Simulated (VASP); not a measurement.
SnO, 8 atoms in the cell. The cell holds a slab with vacuum, 8 atoms: a = 3.940 Å, b = 3.376 Å, c = 22.827 Å, α = 90.00°, β = 90.00°, γ = 90.00°.  This cell differs from its parent crystal: layers slid over each other, then relaxed in part.

* Program: VASP 6.6.1
* Task: single point
* Functional: PBE
* Dispersion: D3(BJ)
* Potentials or basis: VASP PAW PBE potentials, release 64 (Sn_d, O)
* Cutoff: 520 eV
* k mesh: 7 × 8 × 1
* Occupations: gaussian, width 0.05 eV
* Spin: no spin polarisation
* Dipole correction: yes
* Further INCAR settings: ALGO = Normal; EDIFF = 1e-06; NBANDS = 50; NELMDL = -8

Potentials or basis: VASP PAW PBE potentials, release 64 (Sn_d, O).

Run with:

```bash
$ cat potpaw_PBE.64/Sn_d/POTCAR potpaw_PBE.64/O/POTCAR > POTCAR
$ mpirun -np 1 vasp_std > vasp.out
```

Hardware: 1 thread of Intel Xeon 8259CL, on a shared host.

Question: Estimate the wall time of this run.

Answer: Wall time 29 min on 1 thread of Intel Xeon 8259CL, on a shared host, peak memory 0.57 GiB. Counts: scf iterations 27, k points 29.
